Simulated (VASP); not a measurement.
# CrCuO2 (R-3m) in VASP: single point with PBEsol

Aim: the single point of CrCuO2 with PBEsol.

Program: VASP 6.6.1. These are calculated values, not measurements. Logs are shortened: lines on timing, memory, paths and dates and some standing lists are left out, and cuts for length are marked.

## (1) The cell of the first run

It takes space group R-3m (No. 166, trigonal). Conventional cell: a = 2.973 Å, b = 2.973 Å, c = 17.100 Å, α = 90.00°, β = 90.00°, γ = 120.00°. Within 2.6 Å of Cr (site symmetry -3m) lie 6 O at 1.99 Å. Within 2.4 Å of Cu (site symmetry -3m) lie 2 O at 1.85 Å. Within 2.4 Å of O (site symmetry 3m) lie 1 Cu at 1.85 Å and 3 Cr at 1.99 Å.

## (2) Single point, PBEsol

Contents of POSCAR:

```
CrCuO2
1.0
    1.4867000000      0.8583466452      5.7000000000
   -1.4867000000      0.8583466452      5.7000000000
    0.0000000000     -1.7166932904      5.7000000000
Cr Cu O
1 1 2
Direct
    0.5000000000      0.5000000000      0.5000000000
    0.0000000000      0.0000000000      0.0000000000
    0.1079200000      0.1079200000      0.1079200000
    0.8920800000      0.8920800000      0.8920800000
```

Contents of INCAR.step1:

```
SYSTEM = CrCuO2
ALGO = Normal
EDIFF = 1E-6
ENCUT = 520
GGA = PS
GGA_COMPAT = .False.
ISIF = 2
ISMEAR = -1
LASPH = .True.
LCHARG = .True.
LMAXMIX = 4
LORBIT = 11
LREAL = .False.
LWAVE = .False.
NBANDS = 26
NEDOS = 2001
NELM = 120
PREC = Accurate
SIGMA = 0.08
```

Contents of KPOINTS.step1:

```
k-points
0
Gamma
  11 11 11
  0 0 0
```

Contents of INCAR.step2:

```
SYSTEM = CrCuO2
ALGO = Normal
EDIFF = 1E-6
ENCUT = 520
GGA = PS
GGA_COMPAT = .False.
ICHARG = 11
ISIF = 2
ISMEAR = -5
LASPH = .True.
LCHARG = .False.
LMAXMIX = 4
LORBIT = 11
LREAL = .False.
LWAVE = .False.
NEDOS = 1001
NELM = 120
PREC = Accurate
SIGMA = 0.08
```

Contents of KPOINTS.step2:

```
k-points
0
Gamma
  17 17 17
  0 0 0
```

Potentials or basis: VASP PAW PBE potentials, release 64 (Cr_pv, Cu, O).

Started as:

```
$ cat potpaw_PBE.64/Cr_pv/POTCAR potpaw_PBE.64/Cu/POTCAR potpaw_PBE.64/O/POTCAR > POTCAR
$ cp INCAR.step1 INCAR
$ cp KPOINTS.step1 KPOINTS
$ mpirun -np 1 vasp_std > vasp.out
$ cp INCAR.step2 INCAR
$ cp KPOINTS.step2 KPOINTS
$ mpirun -np 1 vasp_std > vasp.out
```

OUTCAR:

```text
SYSTEM = CrCuO2
   EDIFF = 1E-6
   ENCUT = 520
   GGA = PS
   ICHARG = 11
   ISIF = 2
   ISMEAR = -5
   LASPH = .True.
   LORBIT = 11
   LREAL = .False.
   NELM = 120
   PREC = Accurate

 ion  position               nearest neighbor table
   1  0.500  0.500  0.500-   3 1.99   4 1.99   3 1.99   3 1.99   4 1.99   4 1.99
   2  0.000  0.000  0.000-   3 1.85   4 1.85
   3  0.108  0.108  0.108-   2 1.85   1 1.99   1 1.99   1 1.99
   4  0.892  0.892  0.892-   2 1.85   1 1.99   1 1.99   1 1.99

  LATTYP: Found a trigonal (rhomboedric) cell.
 ALAT       =     5.9529014651
 COS(alpha) =     0.8752561078

  Lattice vectors:

 A1 = (   1.4867000000,   0.8583466452,   5.7000000000)
 A2 = (  -1.4867000000,   0.8583466452,   5.7000000000)
 A3 = (   0.0000000000,  -1.7166932904,   5.7000000000)

Analysis of symmetry for initial positions (statically):
=====================================================================
 Subroutine PRICEL returns:
 Original cell was already a primitive cell.

 Routine SETGRP: Setting up the symmetry group for a
 trigonal (rhombohedral) supercell.

 Subroutine GETGRP returns: Found 12 space group operations
 (whereof 12 operations were pure point group operations)
 out of a pool of 12 trial point group operations.

The static configuration has the point symmetry D_3d.

Analysis of symmetry for dynamics (positions and initial velocities):
=====================================================================
 Subroutine PRICEL returns:
 Original cell was already a primitive cell.

 Routine SETGRP: Setting up the symmetry group for a
 trigonal (rhombohedral) supercell.

 Subroutine GETGRP returns: Found 12 space group operations
 (whereof 12 operations were pure point group operations)
 out of a pool of 12 trial point group operations.

The dynamic configuration has the point symmetry D_3d.

 Subroutine INISYM returns: Found 12 space group operations
 (whereof 12 operations are pure point group operations),
 and found     1 'primitive' translations

----------------------------------------------------------------------------------------

                                     Primitive cell

  volume of cell :      43.6428

[... 99 lines left out ...]
   NFREE  =      0    steps in history (QN), initial steepest desc. (CG)
   ISIF   =      2    stress and relaxation
   ISYM   =      2    0-nonsym 1-usesym 2-fastsym
   POTIM  = 0.5000    time-step for ionic-motion
   TEBEG  =    0.0;   TEEND  =   0.0 temperature during run
   PSTRESS=    0.0 pullay stress
   NELECT =      35.0000    total number of electrons
   NUPDOWN=      -1.0000    fix difference up-down
   EMIN   =  10.00;   EMAX   =-10.00  energy-range for DOS
   EFERMI =   0.00;   METHOD = LEGACY
   ISMEAR =    -5;   SIGMA  =   0.08  broadening in eV -4-tet -1-fermi 0-gaus
   EFERMI_NEDOS =   21; number of points for ismear=-14 and -15
   IALGO  =     38    algorithm
   IMIX   =      4    mixing-type and parameters
     AMIX     =   0.40;   BMIX     =  1.00
     AMIX_MAG =   1.60;   BMIX_MAG =  1.00
  volume/ion in A,a.u.               =      10.91        73.63
  Fermi-wavevector in a.u.,A,eV,Ry     =   1.520992  2.874257 31.475925  2.313415
  Thomas-Fermi vector in A             =   2.629767
   LORBIT       =     11    0 simple, 1 ext, 2 COOP (PROOUT), +10 PAW based schemes
   GGA     = PS    functional components
   LHFCALC =     F    Hartree Fock is set to
   AEXX    =    0.0000 exact exchange contribution
   IVDW    =     0    specifies the selected vdW correction
   LEPSILON=     F    determine dielectric tensor
   LRPA    =     F    only Hartree local field effects (RPA)
 non-spin polarized calculation
 Fermi weights with tetrahedron method with Bloechl corrections
  energy-cutoff  :      520.00
  volume of cell :       43.64
 maximum number of plane-waves:      1215
 NGX is ok and might be reduce to    48

 number of electron      34.9999997 magnetization

 Free energy of the ion-electron system (eV)
  ---------------------------------------------------
  ext. energy  EPLUGINS =         0.00000000
  ---------------------------------------------------
  free energy    TOTEN  =       -29.42361752 eV

  energy without entropy =      -29.42361752  energy(sigma->0) =      -29.42361752

 E-fermi :   6.4205     XC(G=0): -11.9131

 val. band max:        6.4127198295   @ k =  -0.4706   0.2353   0.0588
 cond. band min:       6.4149009989   @ k =   0.4706   0.1765   0.0588
 fundamental gap:      0.0021811694
 Fermi energy:         6.4205184406

 k-point     1 :       0.0000    0.0000    0.0000
  band No.  band energies     occupation
      1     -37.4030      2.00000
      2     -37.4030      2.00000
      3     -37.2229      2.00000
      4     -14.4504      2.00000
      5     -12.9310      2.00000
      6      -2.3914      2.00000
[... 565 lines left out ...]
     20       8.2988      0.00000
     21       8.6084      0.00000

 [... further k-points ...]

------------------------ aborting loop because EDIFF is reached ----------------------------------------

  FORCE on cell =-STRESS in cart. coord.  units (eV):
  Direction    XX          YY          ZZ          XY          YZ          ZX
  --------------------------------------------------------------------------------------
  -------------------------------------------------------------------------------------
  Total       -4.7102825     -4.7102825     -0.6873399      0.0000000     -0.0000000      0.0000000
  in kB     -172.9200604   -172.9200604    -25.2330638      0.0000000     -0.0000000      0.0000000
  external PRESSURE =    -123.6910615 kB  Pullay stress =       0.0000000 kB

 VOLUME and BASIS-vectors are now :
 -----------------------------------------------------------------------------
  energy-cutoff  :      520.00
  volume of cell :       43.64
      direct lattice vectors                 reciprocal lattice vectors
     1.486700000  0.858346645  5.700000000     0.336315329  0.194171746  0.058479532
    -1.486700000  0.858346645  5.700000000    -0.336315329  0.194171746  0.058479532
     0.000000000 -1.716693290  5.700000000     0.000000000 -0.388343492  0.058479532

 POSITION                                       TOTAL-FORCE (eV/Angst)
 -----------------------------------------------------------------------------------
      0.00000      0.00000      8.55000         0.000000      0.000000     -0.000000
      0.00000      0.00000      0.00000         0.000000      0.000000     -0.000000
      0.00000      0.00000      1.84543         0.000000     -0.000000     -0.367631
      0.00000      0.00000     15.25457         0.000000      0.000000      0.367631
 -----------------------------------------------------------------------------------
    total drift:                                0.000000      0.000000     -0.000000

  FREE ENERGIE OF THE ION-ELECTRON SYSTEM (eV)
  ---------------------------------------------------
  free  energy   TOTEN  =       -29.4236175178 eV

  energy  without entropy=      -29.4236175178  energy(sigma->0) =      -29.42361752

 total charge

# of ion       s       p       d       tot
------------------------------------------
    1        0.306   6.347   4.105  10.758
    2        0.432   0.321   9.211   9.965
    3        1.551   3.456   0.000   5.007
    4        1.551   3.456   0.000   5.007
--------------------------------------------------
tot          3.839  13.581  13.316  30.737
```

Wall time 35 min (1 thread of Oxide Virtual Turin-like, shared host); peak memory 0.68 GiB.

Results:

* Valence electrons inside the program's atomic spheres: Cr 10.76; Cu 9.96; O 5.01

Levels at points of the mesh, in eV from the Fermi level:
| k point | band 13 | band 14 | band 15 | band 16 | band 17 | band 18 | band 19 | band 20 | band 21 |
| --- | --- | --- | --- | --- | --- | --- | --- | --- | --- |
| (0.00, 0.00, 0.00) | -2.70 | -2.70 | -2.40 | -2.40 | -0.64 | -0.64 | -0.34 | 1.75 | 2.63 |

Caveat: the PAW data sets were made with another functional, which shifts forces and pressure a little; an odd number of electrons without spin polarisation forces a metal; a magnetic or distorted state may lie lower; the run has no spin polarisation; semilocal functionals often make such compounds metallic where correlation or magnetic order opens a gap, which also shifts bond lengths.
